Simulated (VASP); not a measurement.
# CoNiO2 (P4/mmm) in VASP: further runs

Runs on CoNiO2. Level: PBE. Tasks: single point.

Program: VASP 6.6.1. These are calculated values, not measurements. Logs are shortened: lines on timing, memory, paths and dates and some standing lists are left out, and cuts for length are marked.

### Step 1. The cell of the first run

Symmetry: P4/mmm, No. 123, tetragonal system. The conventional cell has a = 3.014 Å, b = 3.014 Å, c = 4.222 Å, α = 90.00°, β = 90.00°, γ = 90.00°. Within 2.8 Å of Co (site symmetry 4/mmm) lie 6 O at 2.11 to 2.13 Å. Within 2.8 Å of Ni (site symmetry 4/mmm) lie 6 O at 2.11 to 2.13 Å. Within 2.8 Å of O (site symmetry 4/mmm) lie 2 Co at 2.11 Å and 4 Ni at 2.13 Å. Within 2.8 Å of O (site symmetry 4/mmm) lie 2 Ni at 2.11 Å and 4 Co at 2.13 Å.

### Step 2. Single point, PBE

Contents of INCAR:

```
ALGO     = Normal         # electronic algorithm
EDIFF    = 1E-6           # SCF threshold, eV
ENCUT    = 520            # plane-wave cutoff, eV
GGA      = PE             # functional
ISIF     = 2              # what is computed and relaxed
ISMEAR   = -1             # smearing method
LASPH    = T              # aspherical terms in the spheres
LCHARG   = T              # write CHGCAR
LELF     = T              # ELF
LREAL    = F              # projectors in reciprocal space
LVHAR    = T            
LWAVE    = F              # write WAVECAR
NBANDS   = 24             # bands
NELM     = 100            # most SCF steps
PREC     = Accurate       # precision mode
SIGMA    = 0.1            # smearing width, eV
```

Contents of KPOINTS:

```
Automatic mesh
0
Gamma
  4 4 3
  0.5 0.5 0.5
```

Contents of POSCAR:

```
CoNiO2
1.0
    3.0143300000      0.0000000000      0.0000000000
    0.0000000000      3.0143300000      0.0000000000
    0.0000000000      0.0000000000      4.2222900000
Co Ni O
1 1 2
Direct
    0.5000000000      0.5000000000      0.5000000000
    0.0000000000      0.0000000000      0.0000000000
    0.5000000000      0.5000000000      0.0000000000
    0.0000000000      0.0000000000      0.5000000000
```

Potentials or basis: VASP PAW PBE potentials, release 64 (Co, Ni, O).

Run with:

```
$ cat potpaw_PBE.64/Co/POTCAR potpaw_PBE.64/Ni/POTCAR potpaw_PBE.64/O/POTCAR > POTCAR
$ mpirun -np 1 vasp_std > vasp.out
```

OUTCAR:

```text
EDIFF = 1E-6
   ENCUT = 520
   GGA = PE
   ISIF = 2
   ISMEAR = -1
   LASPH = T
   LREAL = F
   NELM = 100
   PREC = Accurate

 ion  position               nearest neighbor table
   1  0.500  0.500  0.500-   3 2.11   3 2.11   4 2.13   4 2.13   4 2.13   4 2.13   2 3.00   2 3.00
                             2 3.00   2 3.00   2 3.00   2 3.00   2 3.00   2 3.00
   2  0.000  0.000  0.000-   4 2.11   4 2.11   3 2.13   3 2.13   3 2.13   3 2.13   1 3.00   1 3.00
                             1 3.00   1 3.00   1 3.00   1 3.00   1 3.00   1 3.00
   3  0.500  0.500  0.000-   1 2.11   1 2.11   2 2.13   2 2.13   2 2.13   2 2.13
   4  0.000  0.000  0.500-   2 2.11   2 2.11   1 2.13   1 2.13   1 2.13   1 2.13

  LATTYP: Found a simple tetragonal cell.
 ALAT       =     3.0143300000
 C/A-ratio  =     1.4007391361

  Lattice vectors:

 A1 = (   3.0143300000,   0.0000000000,   0.0000000000)
 A2 = (   0.0000000000,   3.0143300000,   0.0000000000)
 A3 = (   0.0000000000,   0.0000000000,   4.2222900000)

Analysis of symmetry for initial positions (statically):
=====================================================================
 Subroutine PRICEL returns:
 Original cell was already a primitive cell.

 Routine SETGRP: Setting up the symmetry group for a
 simple tetragonal supercell.

 Subroutine GETGRP returns: Found 16 space group operations
 (whereof 16 operations were pure point group operations)
 out of a pool of 16 trial point group operations.

The static configuration has the point symmetry D_4h.

Analysis of symmetry for dynamics (positions and initial velocities):
=====================================================================
 Subroutine PRICEL returns:
 Original cell was already a primitive cell.

 Routine SETGRP: Setting up the symmetry group for a
 simple tetragonal supercell.

 Subroutine GETGRP returns: Found 16 space group operations
 (whereof 16 operations were pure point group operations)
 out of a pool of 16 trial point group operations.

The dynamic configuration has the point symmetry D_4h.

 Subroutine INISYM returns: Found 16 space group operations
 (whereof 16 operations are pure point group operations),
 and found     1 'primitive' translations

----------------------------------------------------------------------------------------

                                     Primitive cell

  volume of cell :      38.3645

[... 72 lines left out ...]
   NELM   =    100;   NELMIN=  2; NELMDL= -5     # of ELM steps
   EDIFF  = 0.1E-05   stopping-criterion for ELM
   LREAL  =      F    real-space projection
   EDIFFG = 0.1E-04   stopping-criterion for IOM
   NSW    =      0    number of steps for IOM
   IBRION =     -1    ionic relax: 0-MD 1-quasi-New 2-CG
   NFREE  =      0    steps in history (QN), initial steepest desc. (CG)
   ISIF   =      2    stress and relaxation
   ISYM   =      2    0-nonsym 1-usesym 2-fastsym
   POTIM  = 0.5000    time-step for ionic-motion
   TEBEG  =    0.0;   TEEND  =   0.0 temperature during run
   PSTRESS=    0.0 pullay stress
   NELECT =      31.0000    total number of electrons
   NUPDOWN=      -1.0000    fix difference up-down
   EMIN   =  10.00;   EMAX   =-10.00  energy-range for DOS
   EFERMI =   0.00;   METHOD = LEGACY
   ISMEAR =    -1;   SIGMA  =   0.10  broadening in eV -4-tet -1-fermi 0-gaus
   EFERMI_NEDOS =   21; number of points for ismear=-14 and -15
   IALGO  =     38    algorithm
   IMIX   =      4    mixing-type and parameters
     AMIX     =   0.40;   BMIX     =  1.00
     AMIX_MAG =   1.60;   BMIX_MAG =  1.00
  volume/ion in A,a.u.               =       9.59        64.72
  Fermi-wavevector in a.u.,A,eV,Ry     =   1.524821  2.881494 31.634619  2.325079
  Thomas-Fermi vector in A             =   2.633076
   LORBIT       =      0    0 simple, 1 ext, 2 COOP (PROOUT), +10 PAW based schemes
   GGA     = PE    functional components
   LHFCALC =     F    Hartree Fock is set to
   AEXX    =    0.0000 exact exchange contribution
   IVDW    =     0    specifies the selected vdW correction
   LEPSILON=     F    determine dielectric tensor
   LRPA    =     F    only Hartree local field effects (RPA)
 non-spin polarized calculation
  energy-cutoff  :      520.00
  volume of cell :       38.36
 maximum number of plane-waves:      1044
 NGX is ok and might be reduce to    24
   NGX = 11   NGY = 11   NGZ = 15

 number of electron      30.9999976 magnetization

 Free energy of the ion-electron system (eV)
  ---------------------------------------------------
  ext. energy  EPLUGINS =         0.00000000
  ---------------------------------------------------
  free energy    TOTEN  =       -24.00221011 eV

  energy without entropy =      -23.82146782  energy(sigma->0) =      -23.91183896

 E-fermi :   7.4893     XC(G=0): -12.4231

 val. band max:        7.4178526886   @ k =   0.3750   0.1250   0.1667
 cond. band min:       7.7011820801   @ k =   0.1250   0.1250   0.1667
 fundamental gap:      0.2833293915
 Fermi energy:         7.4892673318

 k-point     1 :       0.1250    0.1250    0.1667
  band No.  band energies     occupation
      1     -12.4148      2.00000
      2     -11.4471      2.00000
      3       0.8618      2.00000
      4       2.5129      2.00000
      5       2.5606      2.00000
      6       2.5745      2.00000
[... 151 lines left out ...]
     23      17.8943      0.00000
     24      17.9142      0.00000

------------------------ aborting loop because EDIFF is reached ----------------------------------------

  FORCE on cell =-STRESS in cart. coord.  units (eV):
  Direction    XX          YY          ZZ          XY          YZ          ZX
  --------------------------------------------------------------------------------------
  -------------------------------------------------------------------------------------
  Total       -3.7332114     -3.7332114     -2.7948415      0.0000000      0.0000000      0.0000000
  in kB     -155.9062476   -155.9062476   -116.7180762      0.0000000      0.0000000      0.0000000
  external PRESSURE =    -142.8435238 kB  Pullay stress =       0.0000000 kB

 VOLUME and BASIS-vectors are now :
 -----------------------------------------------------------------------------
  energy-cutoff  :      520.00
  volume of cell :       38.36
      direct lattice vectors                 reciprocal lattice vectors
     3.014330000  0.000000000  0.000000000     0.331748680  0.000000000  0.000000000
     0.000000000  3.014330000  0.000000000     0.000000000  0.331748680  0.000000000
     0.000000000  0.000000000  4.222290000     0.000000000  0.000000000  0.236838303

 POSITION                                       TOTAL-FORCE (eV/Angst)
 -----------------------------------------------------------------------------------
      1.50717      1.50717      2.11115         0.000000      0.000000      0.000000
      0.00000      0.00000      0.00000         0.000000      0.000000      0.000000
      1.50717      1.50717      0.00000         0.000000      0.000000      0.000000
      0.00000      0.00000      2.11115         0.000000      0.000000      0.000000
 -----------------------------------------------------------------------------------
    total drift:                                0.000000     -0.000000     -0.000000

  FREE ENERGIE OF THE ION-ELECTRON SYSTEM (eV)
  ---------------------------------------------------
  free  energy   TOTEN  =       -24.0022101095 eV

  energy  without entropy=      -23.8214678159  energy(sigma->0) =      -23.91183896
```

stdout:

```text
POSCAR found type information on POSCAR CoNiO
 POSCAR found :  3 types and       4 ions
 scaLAPACK will be used
 LDA part: xc-table for (Slater+PW92), standard interpolation
 POSCAR, INCAR and KPOINTS ok, starting setup
 FFT: planning ... GRIDC
 FFT: planning ... GRID_SOFT
 FFT: planning ... GRID
 WAVECAR not read
 entering main loop
```

Wall time 16 s (1 thread of AMD EPYC 7R13, shared host); peak memory 0.12 GiB.

What came out:

```yaml
Free_energy: -24.0022 eV
Pressure: -14.3 GPa
```

Caveat: the k points lie up to 0.52 Å⁻¹ apart; an odd number of electrons without spin polarisation forces a metal; a magnetic or distorted state may lie lower; the run has no spin polarisation; semilocal functionals often make such compounds metallic where correlation or magnetic order opens a gap, which also shifts bond lengths. With open d or f shells a metallic result of PBE can be an artefact of self-interaction; +U or a hybrid may open a gap.

### Step 3. Single point, PBE, collinear spin, ferromagnetic start

Contents of INCAR:

```
SYSTEM = CoNiO2
  PREC = Accurate
  ENCUT = 520
  EDIFF = 1E-6
  ISMEAR = -1
  SIGMA = 0.1
  LREAL = .False.
  LASPH = .True.
  NELM = 150
  ALGO = Normal
  ISIF = 2
  LWAVE = .False.
  LCHARG = .False.
  ISPIN = 2
  MAGMOM = 2.5 1.5 0 0
  LORBIT = 11
  LMAXMIX = 4
  GGA = PE
  NBANDS = 28
```

KPOINTS is that of step 2.

POSCAR is that of step 2.

Potentials or basis: VASP PAW PBE potentials, release 64 (Co, Ni, O).

Run with:

```
$ cat potpaw_PBE.64/Co/POTCAR potpaw_PBE.64/Ni/POTCAR potpaw_PBE.64/O/POTCAR > POTCAR
$ mpirun -np 1 vasp_std > vasp.out
```

Run time: 44 s. Hardware: 1 thread of AMD EPYC 7R13, shared host; peak memory 0.13 GiB.

It converged, with:

* Free energy: -24.6001 eV
* Pressure: -3.2 GPa
* Net moment: 4.41 μB per cell
* Site moments: Co +2.43; Ni +1.39; O +0.24, +0.26 μB
* Valence electrons inside the program's atomic spheres: Co 7.80; Ni 8.93; O 4.96, 4.97

Stress tensor (GPa, compression positive):
```
-2.41  0.00  0.00
 0.00 -2.41  0.00
 0.00  0.00 -4.78
```

Levels at points of the mesh, in eV from the Fermi level:
Spin up:
| k point | band 16 | band 17 | band 18 | band 19 | band 20 | band 21 |
| --- | --- | --- | --- | --- | --- | --- |
| (0.12, 0.12, 0.17) | -1.61 | -1.41 | -1.19 | 2.93 | 6.84 | 10.07 |
Spin down:
```
           k point  band 9  band 10  band 11  band 12  band 13  band 14  band 15  band 16  band 17  band 18
(0.12, 0.12, 0.17)   -1.58    -1.38    -1.07    -0.72    -0.22    -0.11    -0.03     0.65     0.70     1.41
```

Caveat: the k points lie up to 0.52 Å⁻¹ apart; semilocal functionals often make such compounds metallic where correlation or magnetic order opens a gap, which also shifts bond lengths. With open d or f shells a metallic result of PBE can be an artefact of self-interaction; +U or a hybrid may open a gap.

### Step 4. Single point, PBE, collinear spin, ferrimagnetic start

Contents of INCAR:

```
SYSTEM = CoNiO2
ALGO = Normal ; EDIFF = 1E-7
ENCUT = 520 ; GGA = PE
ISIF = 2 ; ISMEAR = -1
ISPIN = 2 ; LASPH = .True.
LCHARG = .False. ; LMAXMIX = 4
LORBIT = 11 ; LREAL = .False.
LWAVE = .False. ; MAGMOM = 2.5 -1.5 0 0
NBANDS = 28 ; NELM = 150
PREC = Accurate ; SIGMA = 0.1
```

KPOINTS is that of step 3.

POSCAR is that of step 3.

Run with:

```
$ cat potpaw_PBE.64/Co/POTCAR potpaw_PBE.64/Ni/POTCAR potpaw_PBE.64/O/POTCAR > POTCAR
$ mpirun -np 1 vasp_std > vasp.out
```

It took 57 s on 1 thread of AMD EPYC 7R13, shared host; peak memory 0.13 GiB.

Results (log left out):

```yaml
Free_energy: -24.5530 eV
Pressure: -3.1 GPa
Net_moment: 1.11 μB per cell
Site_moments: Co +2.42; Ni -1.35; O -0.08, +0.11 μB
Valence_electrons_inside_the_program's_atomic_spheres: Co 7.80; Ni 8.92; O 4.95, 4.97
```

Stress tensor (GPa, compression positive):
```
-2.84  0.00  0.00
 0.00 -2.84  0.00
 0.00  0.00 -3.71
```

Levels at points of the mesh, in eV from the Fermi level:
Spin up:
```csv
k point,band 12,band 13,band 14,band 15,band 16,band 17,band 18,band 19,band 20,band 21
"(0.12, 0.12, 0.17)",-2.00,-1.42,-1.21,-1.03,-0.99,-0.12,0.57,3.11,7.05,10.20
```
Spin down:
```
           k point  band 11  band 12  band 13  band 14  band 15  band 16  band 17  band 18  band 19  band 20
(0.12, 0.12, 0.17)    -2.05    -1.84    -1.29    -0.83    -0.25    -0.17     0.66     1.39     3.18     7.25
```

Caveat: the k points lie up to 0.52 Å⁻¹ apart; semilocal functionals often make such compounds metallic where correlation or magnetic order opens a gap, which also shifts bond lengths.

### Step 5. The runs side by side

| spin | gap on the mesh (eV) | pressure (GPa) | moment (μB) |
| --- | --- | --- | --- |
| off | none | -14.3 | - |
| collinear, ferromagnetic start | none | -3.2 | 4.41 |
| collinear, ferrimagnetic start | none | -3.1 | 1.11 |

Alike in all rows: task single point; level PBE; potentials or basis VASP PAW PBE potentials, release 64 (Co, Ni, O); cell as given; k mesh 4 × 4 × 3, shifted; cutoff (eV) 520; smearing fermi-dirac 0.1 eV.

Caveats: all runs use coarse meshes; semilocal functionals often make such compounds metallic where correlation or magnetic order opens a gap, which also shifts bond lengths; an odd number of electrons without spin polarisation forces a metal (some runs); a magnetic or distorted state may lie lower (some runs).

Total energies depend on the potentials used, so only differences within one code and one set of settings carry meaning.
